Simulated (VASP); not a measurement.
# Bi (Fm-3m) in VASP: notebook

The runs below take Bi through single point, with PBE.

Everything below comes from runs of VASP 6.6.1. Logs are shortened: lines on timing, memory, paths and dates and some standing lists are left out, and cuts for length are marked.

### 1 The cell of the first run

The structure is cubic, space group Fm-3m (No. 225). The conventional cell has a = 4.944 Å, b = 4.944 Å, c = 4.944 Å, α = 90.00°, β = 90.00°, γ = 90.00°. Bi (site symmetry m-3m) has 12 Bi at 3.50 Å within 4.6 Å.

### 2 Single point, PBE (volume scaled by 0.95)

Contents of INCAR:

```
SYSTEM = Bi
ALGO = Normal ; EDIFF = 1E-7
ENCUT = 520 ; GGA = PE
ISIF = 2 ; ISMEAR = -1
LASPH = .TRUE. ; LCHARG = .FALSE.
LREAL = .FALSE. ; LWAVE = .FALSE.
NBANDS = 14 ; NELM = 80
PREC = Accurate ; SIGMA = 0.05
```

Contents of KPOINTS:

```
k-points
0
G
  16 16 16
  0 0 0
```

Contents of POSCAR:

```
Bi
1.0
    0.0000000000      2.4720203478      2.4720203478
    2.4720203478      0.0000000000      2.4720203478
    2.4720203478      2.4720203478      0.0000000000
Bi
1
Direct
    0.0000000000      0.0000000000      0.0000000000
```

Potentials or basis: VASP PAW PBE potentials, release 64 (Bi_d).

Started as:

```sh
$ cat potpaw_PBE.64/Bi_d/POTCAR > POTCAR
$ mpirun -np 1 vasp_std > vasp.out
```

OUTCAR:

```text
SYSTEM = Bi
   EDIFF = 1E-7
   ENCUT = 520
   GGA = PE
   ISIF = 2
   ISMEAR = -1
   LASPH = .TRUE.
   LREAL = .FALSE.
   NELM = 80
   PREC = Accurate

 ion  position               nearest neighbor table
   1  0.000  0.000  0.000-

  LATTYP: Found a face centered cubic cell.
 ALAT       =     4.9440406956

  Lattice vectors:

 A1 = (   0.0000000000,   2.4720203478,   2.4720203478)
 A2 = (   2.4720203478,   0.0000000000,   2.4720203478)
 A3 = (   2.4720203478,   2.4720203478,   0.0000000000)

Analysis of symmetry for initial positions (statically):
=====================================================================
 Subroutine PRICEL returns:
 Original cell was already a primitive cell.

 Routine SETGRP: Setting up the symmetry group for a
 face centered cubic supercell.

 Subroutine GETGRP returns: Found 48 space group operations
 (whereof 48 operations were pure point group operations)
 out of a pool of 48 trial point group operations.

The static configuration has the point symmetry O_h .

Analysis of symmetry for dynamics (positions and initial velocities):
=====================================================================
 Subroutine PRICEL returns:
 Original cell was already a primitive cell.

 Routine SETGRP: Setting up the symmetry group for a
 face centered cubic supercell.

 Subroutine GETGRP returns: Found 48 space group operations
 (whereof 48 operations were pure point group operations)
 out of a pool of 48 trial point group operations.

The dynamic configuration has the point symmetry O_h .

 Subroutine INISYM returns: Found 48 space group operations
 (whereof 48 operations are pure point group operations),
 and found     1 'primitive' translations

----------------------------------------------------------------------------------------

                                     Primitive cell

  volume of cell :      30.2125

  direct lattice vectors                    reciprocal lattice vectors
     0.000000000  2.472020348  2.472020348    -0.202263707  0.202263707  0.202263707
     2.472020348  0.000000000  2.472020348     0.202263707 -0.202263707  0.202263707
     2.472020348  2.472020348  0.000000000     0.202263707  0.202263707 -0.202263707

  length of vectors
     3.495964702  3.495964702  3.495964702     0.350331018  0.350331018  0.350331018

  position of ions in fractional coordinates (direct lattice)
     0.000000000  0.000000000  0.000000000

[... 81 lines left out ...]
   ISIF   =      2    stress and relaxation
   ISYM   =      2    0-nonsym 1-usesym 2-fastsym
   POTIM  = 0.5000    time-step for ionic-motion
   TEBEG  =    0.0;   TEEND  =   0.0 temperature during run
   PSTRESS=    0.0 pullay stress
   NELECT =      15.0000    total number of electrons
   NUPDOWN=      -1.0000    fix difference up-down
   EMIN   =  10.00;   EMAX   =-10.00  energy-range for DOS
   EFERMI =   0.00;   METHOD = LEGACY
   ISMEAR =    -1;   SIGMA  =   0.05  broadening in eV -4-tet -1-fermi 0-gaus
   EFERMI_NEDOS =   21; number of points for ismear=-14 and -15
   IALGO  =     38    algorithm
   IMIX   =      4    mixing-type and parameters
     AMIX     =   0.40;   BMIX     =  1.00
     AMIX_MAG =   1.60;   BMIX_MAG =  1.00
  volume/ion in A,a.u.               =      30.21       203.88
  Fermi-wavevector in a.u.,A,eV,Ry     =   1.296313  2.449676 22.863603  1.680427
  Thomas-Fermi vector in A             =   2.427777
   LORBIT       =      0    0 simple, 1 ext, 2 COOP (PROOUT), +10 PAW based schemes
   GGA     = PE    functional components
   LHFCALC =     F    Hartree Fock is set to
   AEXX    =    0.0000 exact exchange contribution
   IVDW    =     0    specifies the selected vdW correction
   LEPSILON=     F    determine dielectric tensor
   LRPA    =     F    only Hartree local field effects (RPA)
 non-spin polarized calculation
  energy-cutoff  :      520.00
  volume of cell :       30.21
 maximum number of plane-waves:       869
 NGX is ok and might be reduce to    28
   NGX = 13   NGY = 13   NGZ = 13

 number of electron      15.0000002 magnetization

 Free energy of the ion-electron system (eV)
  ---------------------------------------------------
  ext. energy  EPLUGINS =         0.00000000
  ---------------------------------------------------
  free energy    TOTEN  =        -3.69191659 eV

  energy without entropy =       -3.68422349  energy(sigma->0) =       -3.68807004

 E-fermi :   8.4033     XC(G=0): -10.4381

 val. band max:        8.3972759120   @ k =  -0.4375   0.5000   0.0625
 cond. band min:       8.4046497601   @ k =   0.2500   0.2500   0.0000
 fundamental gap:      0.0073738481
 Fermi energy:         8.4032909251

 k-point     1 :       0.0000    0.0000    0.0000
  band No.  band energies     occupation
      1     -14.7459      2.00000
      2     -14.7459      2.00000
      3     -14.7459      2.00000
      4     -14.6681      2.00000
      5     -14.6681      2.00000
      6      -5.4388      2.00000
      7      13.5242      0.00000
      8      13.5242      0.00000
      9      13.5242      0.00000
     10      17.4209      0.00000
     11      17.5728      0.00000
     12      19.3372      0.00000
     13      19.3372      0.00000
     14      19.3372      0.00000
[... 377 lines left out ...]
      1     -14.7461      2.00000
      2     -14.7385      2.00000
      3     -14.7344      2.00000
      4     -14.6712      2.00000
      5     -14.6645      2.00000
      6      -5.2525      2.00000
      7      11.8253      0.00000
      8      12.7487      0.00000
      9      13.5557      0.00000
     10      16.9512      0.00000
     11      18.3931      0.00000
     12      19.4403      0.00000
     13      20.3406      0.00000
     14      20.9292      0.00000

 [... further k-points ...]

------------------------ aborting loop because EDIFF is reached ----------------------------------------

  FORCE on cell =-STRESS in cart. coord.  units (eV):
  Direction    XX          YY          ZZ          XY          YZ          ZX
  --------------------------------------------------------------------------------------
  -------------------------------------------------------------------------------------
  Total        0.5417141      0.5417141      0.5417141      0.0000000     -0.0000000      0.0000000
  in kB       28.7272863     28.7272863     28.7272863      0.0000000     -0.0000000      0.0000000
  external PRESSURE =      28.7272863 kB  Pullay stress =       0.0000000 kB

 VOLUME and BASIS-vectors are now :
 -----------------------------------------------------------------------------
  energy-cutoff  :      520.00
  volume of cell :       30.21
      direct lattice vectors                 reciprocal lattice vectors
     0.000000000  2.472020348  2.472020348    -0.202263707  0.202263707  0.202263707
     2.472020348  0.000000000  2.472020348     0.202263707 -0.202263707  0.202263707
     2.472020348  2.472020348  0.000000000     0.202263707  0.202263707 -0.202263707

 POSITION                                       TOTAL-FORCE (eV/Angst)
 -----------------------------------------------------------------------------------
      0.00000      0.00000      0.00000         0.000000      0.000000     -0.000000
 -----------------------------------------------------------------------------------
    total drift:                               -0.000000     -0.000000     -0.000000

  FREE ENERGIE OF THE ION-ELECTRON SYSTEM (eV)
  ---------------------------------------------------
  free  energy   TOTEN  =        -3.6919165884 eV

  energy  without entropy=       -3.6842234949  energy(sigma->0) =       -3.68807004
```

OSZICAR:

```text
N       E                     dE             d eps       ncg     rms          rms(c)
DAV:   1     0.113976360706E+03    0.11398E+03   -0.76818E+03  4114   0.125E+03
DAV:   2     0.293606033938E+01   -0.11104E+03   -0.10759E+03  4402   0.341E+02
DAV:   3    -0.353975059205E+01   -0.64758E+01   -0.64509E+01  5058   0.791E+01
DAV:   4    -0.368977332297E+01   -0.15002E+00   -0.14998E+00  5170   0.128E+01
DAV:   5    -0.369627791868E+01   -0.65046E-02   -0.65044E-02  5778   0.245E+00    0.435E-01
DAV:   6    -0.369256219008E+01    0.37157E-02   -0.71575E-03  5550   0.116E+00    0.261E-01
DAV:   7    -0.369187496921E+01    0.68722E-03   -0.45497E-03  5308   0.935E-01    0.781E-02
DAV:   8    -0.369191817024E+01   -0.43201E-04   -0.48685E-04  5374   0.324E-01    0.927E-03
DAV:   9    -0.369191699649E+01    0.11737E-05   -0.11058E-05  5824   0.455E-02    0.441E-03
DAV:  10    -0.369191654850E+01    0.44799E-06   -0.10981E-06  5268   0.915E-03    0.639E-04
DAV:  11    -0.369191658842E+01   -0.39915E-07   -0.67356E-08  3890   0.396E-03
   1 F= -.36919166E+01 E0= -.36880700E+01  d E =-.769309E-02
```

It took 22 s on 1 thread of Intel Xeon 6975P-C (Granite Rapids), shared host; peak memory 0.19 GiB.

Results:

* Free energy: -3.6919 eV
* Pressure: 2.9 GPa

Caveat: the cell differs from its parent crystal (volume scaled by 0.95); spin-orbit coupling is left out, which moves the levels of the heavy elements.

### 3 Single point, PBE (volume scaled by 0.975)

Contents of INCAR:

```
SYSTEM = Bi
PREC = Accurate
ENCUT = 520
EDIFF = 1E-6
ISMEAR = -1
SIGMA = 0.05
LREAL = .FALSE.
LASPH = .TRUE.
NELM = 60
ALGO = Normal
ISIF = 2
LWAVE = .FALSE.
LCHARG = .FALSE.
GGA = PE
NBANDS = 14
```

Contents of KPOINTS:

```
Automatic mesh
0
G
  16 16 16
  0 0 0
```

Contents of POSCAR:

```
Bi
1.0
    0.0000000000      2.4935172559      2.4935172559
    2.4935172559      0.0000000000      2.4935172559
    2.4935172559      2.4935172559      0.0000000000
Bi
1
Direct
    0.0000000000      0.0000000000      0.0000000000
```

Potentials or basis: VASP PAW PBE potentials, release 64 (Bi_d).

Started as:

```sh
$ cat potpaw_PBE.64/Bi_d/POTCAR > POTCAR
$ mpirun -np 1 vasp_std > vasp.out
```

It took 21 s on 1 thread of Intel Xeon 6975P-C (Granite Rapids), shared host; peak memory 0.19 GiB.

It converged, with:

```
Free energy : -3.7026 eV
Pressure    : 1.3 GPa
```

Levels at points of the mesh, in eV from the Fermi level:
```csv
k point,band 3,band 4,band 5,band 6,band 7,band 8,band 9,band 10,band 11,band 12
"(0.00, 0.00, 0.00)",-23.13,-23.06,-23.06,-13.66,4.94,4.94,4.94,8.86,9.03,10.79
"(0.50, 0.00, 0.00)",-23.13,-22.99,-22.99,-10.78,-5.35,3.35,3.35,7.35,8.56,9.70
"(0.50, 0.50, 0.00)",-23.00,-22.97,-22.97,-9.68,-4.53,0.33,0.33,4.02,5.21,16.97
```

Caveat: the cell differs from its parent crystal (volume scaled by 0.975); spin-orbit coupling is left out, which moves the levels of the heavy elements.

### 4 Single point, PBE

This run uses another cell than the first one, of 31.80 Å³/atom, 1.053 times its volume.

Contents of INCAR:

```
  PREC = Accurate
  ENCUT = 520
  EDIFF = 1E-7
  ISMEAR = -1
  SIGMA = 0.05
  LREAL = F
  LASPH = T
  NELM = 100
  ALGO = Normal
  ISIF = 2
  LWAVE = F
  LCHARG = F
  GGA = PE
  NBANDS = 14
```

Contents of KPOINTS:

```
regular mesh
0
Gamma
  16 16 16
```

Contents of POSCAR:

```
Bi
1.0
    0.0000000000      2.5146497657      2.5146497657
    2.5146497657      0.0000000000      2.5146497657
    2.5146497657      2.5146497657      0.0000000000
Bi
1
Direct
    0.0000000000      0.0000000000      0.0000000000
```

Started as:

```sh
$ cat potpaw_PBE.64/Bi_d/POTCAR > POTCAR
$ mpirun -np 1 vasp_std > vasp.out
```

It took 22 s on 1 thread of Intel Xeon 6975P-C (Granite Rapids), shared host; peak memory 0.19 GiB.

The run converged. Its results:

| Item | Value |
| --- | --- |
| Free energy | -3.7059 eV |
| Pressure | -0.1 GPa |

Levels at points of the mesh, in eV from the Fermi level:
```tsv
k point	band 3	band 4	band 5	band 6	band 7	band 8	band 9	band 10	band 11	band 12
(0.00, 0.00, 0.00)	-23.12	-23.06	-23.06	-13.49	4.77	4.77	4.77	8.56	9.04	10.66
(0.50, 0.00, 0.00)	-23.11	-22.99	-22.99	-10.75	-5.20	3.24	3.24	7.19	8.57	9.60
(0.50, 0.50, 0.00)	-22.99	-22.97	-22.97	-9.69	-4.41	0.32	0.32	4.00	5.19	16.87
```

Caveat: spin-orbit coupling is left out, which moves the levels of the heavy elements.

### 5 Single point, PBE (volume scaled by 1.025)

Contents of INCAR:

```
SYSTEM = Bi
  PREC = Accurate
  ENCUT = 520
  EDIFF = 1E-6
  ISMEAR = -1
  SIGMA = 0.05
  LREAL = .FALSE.
  LASPH = .TRUE.
  NELM = 100
  ALGO = Normal
  ISIF = 2
  LWAVE = .FALSE.
  LCHARG = .FALSE.
  GGA = PE
  NBANDS = 14
```

Contents of KPOINTS:

```
regular mesh
0
G
  16 16 16
  0 0 0
```

Contents of POSCAR:

```
Bi
1.0
    0.0000000000      2.5354329376      2.5354329376
    2.5354329376      0.0000000000      2.5354329376
    2.5354329376      2.5354329376      0.0000000000
Bi
1
Direct
    0.0000000000      0.0000000000      0.0000000000
```

Started as:

```sh
$ cat potpaw_PBE.64/Bi_d/POTCAR > POTCAR
$ mpirun -np 1 vasp_std > vasp.out
```

It took 20 s on 1 thread of Intel Xeon 6975P-C (Granite Rapids), shared host; peak memory 0.19 GiB.

It converged, with:

* Free energy: -3.7029 eV
* Pressure: -1.3 GPa

Levels at points of the mesh, in eV from the Fermi level:
```csv
k point,band 5,band 6,band 7,band 8,band 9,band 10
"(0.00, 0.00, 0.00)",-23.05,-13.33,4.60,4.60,4.60,8.28
"(0.50, 0.00, 0.00)",-22.99,-10.71,-5.06,3.13,3.13,7.04
"(0.50, 0.50, 0.00)",-22.97,-9.71,-4.29,0.32,0.32,3.98
```

Caveat: the cell differs from its parent crystal (volume scaled by 1.025); spin-orbit coupling is left out, which moves the levels of the heavy elements.

### 6 Overview

```tsv
cell	gap on the mesh (eV)	pressure (GPa)
a = 3.496 Å, angles 60.0°, 1 atom	none	2.9
a = 3.526 Å, angles 60.0°, 1 atom	none	1.3
a = 3.556 Å, angles 60.0°, 1 atom	none	-0.1
a = 3.586 Å, angles 60.0°, 1 atom	none	-1.3
```

Alike in all rows: task single point; level PBE; potentials or basis VASP PAW PBE potentials, release 64 (Bi_d); no spin polarisation; k mesh 16 × 16 × 16; cutoff (eV) 520; smearing fermi-dirac 0.05 eV.

Caveats: spin-orbit coupling is left out, which moves the levels of the heavy elements.

Absolute energies hang on the potentials; compare differences alone.
